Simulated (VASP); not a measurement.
MnO2:

```
Mn O
1.0
     2.85658    0.00000    0.00000
    -1.42829    2.47387    0.00000
     0.00000    0.00000    4.60137
Mn O
1 2
Direct
  0.00000 0.00000 0.50000
  0.33333 0.66667 0.70629
  0.66667 0.33333 0.29371
```

Program: VASP 6.6.1. Alike in all runs: task single point; potentials or basis VASP PAW PBE potentials, release 64 (Mn_pv, O); spin collinear, ferromagnetic start; cell as given; cutoff (eV) 520; smearing fermi-dirac 0.05 eV.

Q: Order these runs on this cell by their band gap on the k mesh, lowest first.
A. level r2SCAN-based global hybrid with 15 % exact exchange; k mesh 6 × 6 × 4; share of exact exchange 0.15
B. level PBE-based screened hybrid with 25 % exact exchange; k mesh 6 × 6 × 3; share of exact exchange 0.25; screening parameter 0.3 1/Å
C. level PBEsol-based screened hybrid with 25 % exact exchange; k mesh 6 × 6 × 3; share of exact exchange 0.25; screening parameter 0.207 1/Å

A: B (3.16 eV), C (3.35 eV), A (3.55 eV).

Caveats: all runs use coarse meshes; a cell with one magnetic atom can't hold antiferromagnetic order, which such compounds often take.

A k mesh can miss the band edges.

Time and hardware: 3 timed runs behind this (inputs of 3 atoms) needed 30 to 44 min of wall time each, on 2 to 4 MPI ranks of AMD EPYC 7R13 (Zen 3) or Intel Xeon Platinum 8124M (Skylake/Cascade Lake). Launch command of the longest: `mpirun -np 2 vasp_std > vasp.out`. The hosts were shared, so the times are rough.
